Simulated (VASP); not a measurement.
AlCo3:

```
Al Co
1.0
     3.57495    0.00000    0.00000
     0.00000    3.57495    0.00000
     0.00000    0.00000    3.57495
Al Co
1 3
Cartesian
  0.0000 0.0000 0.0000
  1.7875 1.7875 0.0000
  1.7875 0.0000 1.7875
  0.0000 1.7875 1.7875
```

| Property | Result |
| --- | --- |
| Program | VASP 6.6.1 |
| Task | relaxation of cell and atoms |
| Functional | PBEsol |
| Potentials or basis | VASP PAW PBE potentials, release 64 (Al, Co) |
| Cutoff | 600 eV |
| k mesh | 12 × 12 × 12 |
| Occupations | gaussian, width 0.1 eV |
| Spin | no spin polarisation |

At the start: pressure -13.5 GPa; volume 11.42 Å³/atom.

Task: Where does the relaxation end?

Result: Over 3 steps the energy falls by 37.0 meV/atom and the volume is 10.63 Å³/atom (-6.9 %); space group Pm-3m (No. 221, to 0.1 Å) before and after.

The path:
```tsv
step	energy change (eV)	largest force (eV/Å)	pressure (GPa)	volume (Å³)
1	0.0000	0.0000	-13.50	45.69
2	0.0136	0.0000	19.00	39.61
3	-0.1480	0.0000	0.06	42.53
```

Final structure:
```xyz
4
Lattice="3.4907 0.0000 0.0000 0.0000 3.4907 0.0000 0.0000 0.0000 3.4907" Properties=species:S:1:pos:R:3 pbc="T T T"
Al    0.0000    0.0000    0.0000
Co    1.7453    1.7453    0.0000
Co    1.7453    0.0000    1.7453
Co    0.0000    1.7453    1.7453
```

Caveat: the PAW data sets were made with another functional, which shifts forces and pressure a little; the run has no spin polarisation.

Time and hardware: the PBEsol cell relaxation behind this (4 atoms in its input) took 2.2 min on one MPI rank of Intel Xeon 6975P-C (Granite Rapids). Launch command: `mpirun -np 1 vasp_std > vasp.out`. The host was shared, so the time is rough.
